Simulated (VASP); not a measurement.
Write the native input for VASP 6.6.1 that does the following.

```yaml
Task: single point
Functional: PBE
Potentials_or_basis: VASP PAW PBE potentials, release 64 (Ru_pv, Al)
Cutoff: 520 eV
k_mesh: 10 × 8 × 1
Occupations: methfessel-paxton, width 0.1 eV
Spin: no spin polarisation
Dipole_correction: yes
Further_INCAR_settings: ALGO = Normal; EDIFF = 1e-07; NBANDS = 63
```

The structure of AlRu lies in POSCAR:

```
AlRu
1.0
    4.2477985323      0.0000000000      0.0000000000
    0.0000000000      5.2024694442      0.0000000000
    0.0000000000      0.0000000000     20.1311820689
Ru Al
6 6
Direct
    0.0000000000     -0.0157647638      0.3558461431
    0.5000000000      0.6906849933      0.4037958339
    0.0000000000      0.3299761305      0.4712652859
    0.5000000000      0.0033572145      0.5287347108
    0.0000000000      0.6426484735      0.5962041419
    0.5000000000      0.3490979756      0.6441538825
    0.0000000000      0.4787668263      0.3528916144
    0.5000000000      0.1881011169      0.4077523839
    0.0000000000      0.8255903250      0.4745358952
    0.5000000000      0.5077429964      0.5254641235
    0.0000000000      0.1452323368      0.5922476162
    0.5000000000      0.8545663749      0.6471083687
```

One way to write it, as run:

INCAR

```
SYSTEM = AlRu
PREC = Accurate ; ENCUT = 520
EDIFF = 1E-7 ; ISMEAR = 1
SIGMA = 0.1 ; LREAL = .FALSE.
LASPH = .TRUE. ; NELM = 100
ALGO = Normal ; ISIF = 2
LWAVE = .FALSE. ; LCHARG = .FALSE.
LDIPOL = .TRUE. ; IDIPOL = 3
DIPOL = 0.5 0.5 0.500 ; GGA = PE
NBANDS = 63
```

KPOINTS

```
regular mesh
0
G
  10 8 1
  0 0 0
```

Potentials or basis: VASP PAW PBE potentials, release 64 (Ru_pv, Al).

Run with:

```bash
$ cat potpaw_PBE.64/Ru_pv/POTCAR potpaw_PBE.64/Al/POTCAR > POTCAR
$ mpirun -np 1 vasp_std > vasp.out
```

Results of the run:

```json
{
  "Largest force": "0.011 eV/Å",
  "Band gap on the k mesh": "zero (bands 51 and 52 overlap by 0.39 eV)"
}
```

Wall time 12 min on 1 thread of Intel(R) Xeon(R) 6975P-C (Granite Rapids), on a shared host, peak memory 0.82 GiB.
